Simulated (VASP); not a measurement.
Input of a VASP 6.6.1 run:

The input INCAR:

```
PREC = Accurate
ENCUT = 520
EDIFF = 1E-7
ISMEAR = 0
SIGMA = 0.02
LREAL = F
LASPH = T
NELM = 100
ALGO = Normal
ISIF = 2
LWAVE = F
LCHARG = F
GGA = PS
NBANDS = 16
```

The input KPOINTS:

```
Automatic mesh
0
Gamma
  6 6 8
```

Contents of POSCAR:

```
HBr
1.0
    5.3642241396      0.0000000000      0.0000000000
    0.0000000000      5.3642241396      0.0000000000
    0.0000000000      0.0000000000      3.3440171223
H Br
2 2
Direct
    0.0000000000      0.0000000000      0.0000000000
    0.5000000000      0.5000000000      0.5000000000
    0.0000000000      0.0000000000      0.5000000000
    0.5000000000      0.5000000000      0.0000000000
```

Potentials or basis: VASP PAW PBE potentials, release 64 (H, Br).

Command:

```bash
$ cat potpaw_PBE.64/H/POTCAR potpaw_PBE.64/Br/POTCAR > POTCAR
$ mpirun -np 1 vasp_std > vasp.out
```

Estimate the pressure.

0.0 GPa.

What does it give for the band gap on the k mesh?

1.35 eV.

Caveat: the cell differs from its parent crystal (biaxial strain in the a-b plane: -1.5 %, then relaxed in part); the PAW data sets were made with another functional, which shifts forces and pressure a little. A k mesh can miss the band edges.

Cost: the PBEsol single point behind this (4 atoms in its input) took 23 s (wall time) on one MPI rank of Intel Xeon 6975P-C (Granite Rapids). The host was shared, so the time is rough.
